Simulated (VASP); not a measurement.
# Sb: single point with PBEsol

The system is Sb.

```
Sb
1.0
     3.11756    0.00000    0.00000
    -1.55878    2.69989    0.00000
     0.00000    0.00000    5.10277
Sb
2
Direct
  0.33333 0.66667 0.25000
  0.66667 0.33333 0.75000
```

This isn't the form of Sb at room conditions, which is rhombohedral.

```json
{
 "Program": "VASP 6.6.1",
 "Task": "single point",
 "Functional": "PBEsol",
 "Potentials or basis": "VASP PAW PBE potentials, release 64 (Sb)",
 "Cutoff": "500 eV",
 "k mesh": "14 × 14 × 8",
 "Occupations": "fermi-dirac, width 0.08 eV",
 "Spin": "no spin polarisation",
 "Dipole correction": "no",
 "Further INCAR settings": "ALGO = Normal; EDIFF = 1e-06; NBANDS = 12"
}
```

| Item | Value |
| --- | --- |
| Pressure | 21.3 GPa |
| Band gap on the k mesh | zero (bands 5 and 6 overlap by 9.76 eV) |

Levels at points of the mesh, in eV from the Fermi level:
```tsv
k point	band 3	band 4	band 5	band 6	band 7	band 8
(0.00, 0.00, 0.00)	-7.47	4.72	4.72	6.81	6.81	7.21
(0.50, 0.00, 0.00)	-4.63	-3.73	-3.02	-0.60	0.39	4.51
(0.00, 0.00, 0.50)	-0.85	-0.85	5.81	5.81	5.81	5.81
(0.50, 0.00, 0.50)	-6.81	-6.81	1.98	1.98	2.46	2.46
```

Wall time 29 s on 1 thread of Intel Xeon 8481C (shared host), peak memory 0.19 GiB.

Caveat: the cell stands under pressure; the PAW data sets were made with another functional, which shifts forces and pressure a little; spin-orbit coupling is left out, which moves the levels of the heavy elements.
